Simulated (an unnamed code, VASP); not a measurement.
**As in VASP and in the unnamed code**

```xyz
2
Lattice="3.6431 0.0000 0.0000 -1.8215 3.0931 0.0000 0.0000 0.0000 28.5742" Properties=species:S:1:pos:R:3 pbc="T T T"
As    0.0000    2.0584   13.5934
As    1.8215    1.0348   14.9809
```

Change from the starting cell: strain along x +0.020, atoms relaxed.

Alike in both runs: functional PBE; dispersion D3(BJ); k mesh 9 × 9 × 1; occupations gaussian, width 0.02 eV; no spin polarisation.

The unnamed code relaxed the structure, and its values are those at the end. VASP's run is a single point on that final structure, the one shown.

|  | VASP | unnamed code |
| --- | --- | --- |
| version | VASP 6.6.1 | unnamed code |
| potentials or method | VASP PAW PBE potentials, release 64 (As_d) | scalar-relativistic, plane waves, PAW |
| plane-wave cutoff (eV) | 400 | 420 |
| valence electrons in the cell | 30 | 30 |

```tsv
	VASP	unnamed code	unnamed code less VASP
gap on the k mesh at the Fermi level (eV)	1.48	1.47	-0.003
least direct gap on the mesh (eV)	1.86	1.87	+0.005
rms of the force components (eV/Å)	0.016	0.006	-0.0103
```

The unnamed code's warnings: stress scf threshold loose.

Run times:

- unnamed code: 36 s of wall time on 1 thread (processor not recorded), started by `dft run input.yaml --threads 1 --pin off --max-ram 3072MiB --backend cpu --events-out ev --progress --plain --runs-dir out`.

Each time is that of a single run on a host shared with other jobs, which can slow it. The unnamed code's time covers its whole relaxation, of 4 steps. The unnamed code was a development build. These times show the scale of the cost.
